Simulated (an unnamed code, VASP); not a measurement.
## Nb3ReTe: VASP beside the unnamed code

INCAR

```
SYSTEM = Nb3ReTe
  PREC = Accurate
  ENCUT = 600
  EDIFF = 1E-6
  ISMEAR = 0
  SIGMA = 0.1
  LREAL = .False.
  LASPH = .True.
  NELM = 60
  ALGO = Fast
  ISIF = 3
  LWAVE = .False.
  LCHARG = .False.
  GGA = PE
  IBRION = 2
  NSW = 100
  EDIFFG = -0.01
```

The input KPOINTS:

```
regular mesh
0
Gamma
  10 10 6
  0 0 0
```

Contents of POSCAR:

```
Nb3ReTe
1.0
    3.7813840334      0.0000000000      0.0000000000
    0.0000000000      3.7813840334      0.0000000000
    0.0000000000      0.0000000000      7.6117293536
Nb Re Te
3 1 1
Direct
    0.5000000000      0.0000000000      0.5823639607
    0.0000000000      0.5000000000      0.5823639607
    0.5000000000      0.5000000000      0.9158925434
    0.0000000000      0.0000000000      0.8679461743
    0.5000000000      0.5000000000      0.2992915610
```

Input for the unnamed code:

```yaml
crystal:
  lattice:
    - [3.7813840334, 0.0, 0.0]
    - [0.0, 3.7813840334, 0.0]
    - [0.0, 0.0, 7.6117293536]
  atoms:
    - { symbol: Nb, position: [0.5, 0.0, 0.5823639607] }
    - { symbol: Nb, position: [0.0, 0.5, 0.5823639607] }
    - { symbol: Nb, position: [0.5, 0.5, 0.9158925434] }
    - { symbol: Re, position: [0.0, 0.0, 0.8679461743] }
    - { symbol: Te, position: [0.5, 0.5, 0.299291561] }
basis:
  ecutwfc: 420
kpoints:
  mp_grid: { grid: [10, 10, 6] }
hamiltonian:
  xc: pbe
scf:
  occupations: { method: gaussian, width: 0.1 }
output:
  forces: true
  stress: true
  eigenvalues: true
relax:
  adjacent_minimum: "off"
  f_tol: 0.01
  max_steps: 80
  cell: { stress_tol: 0.05 }
```

Alike in both runs: task relaxation of cell and atoms; functional PBE; k mesh 10 × 10 × 6; occupations gaussian, width 0.1 eV; no spin polarisation.

|  | VASP | unnamed code |
| --- | --- | --- |
| version | VASP 6.6.1 | unnamed code |
| potentials or method | VASP PAW PBE potentials, release 64 (Nb_sv, Re, Te) | scalar-relativistic, plane waves, PAW |
| plane-wave cutoff (eV) | 600 | 420 |
| valence electrons in the cell | 52 | 70 |

|  | VASP | unnamed code | unnamed code less VASP |
| --- | --- | --- | --- |
| gap on the k mesh at the Fermi level, each at its own relaxed structure (eV) | none | none | - |
| relaxed volume (Å³/atom) | 21.74 | 21.77 | +0.030 |
| relaxed length of the cell vector where the two differ most in proportion (Å) | 7.601 | 7.606 | +0.0051 |

A gap of «none» marks a metal or a gap that the smearing closes. VASP's potentials hold 52 valence electrons a cell and the unnamed code's 70, so a difference there can come from the potentials and not from the codes.

Neither program's run includes spin-orbit coupling.

Run times:

- unnamed code: 213 s of wall time on 1 thread of an Intel Xeon at 2.7 GHz, started by `dft run input.yaml --threads 1 --pin off --max-ram 2560MiB --backend cpu --events-out ev --progress --plain --runs-dir out`.

Each time is that of a single run on a shared host, so it is rough. The unnamed code's time covers its whole relaxation, of 6 steps. The unnamed code was a development build.
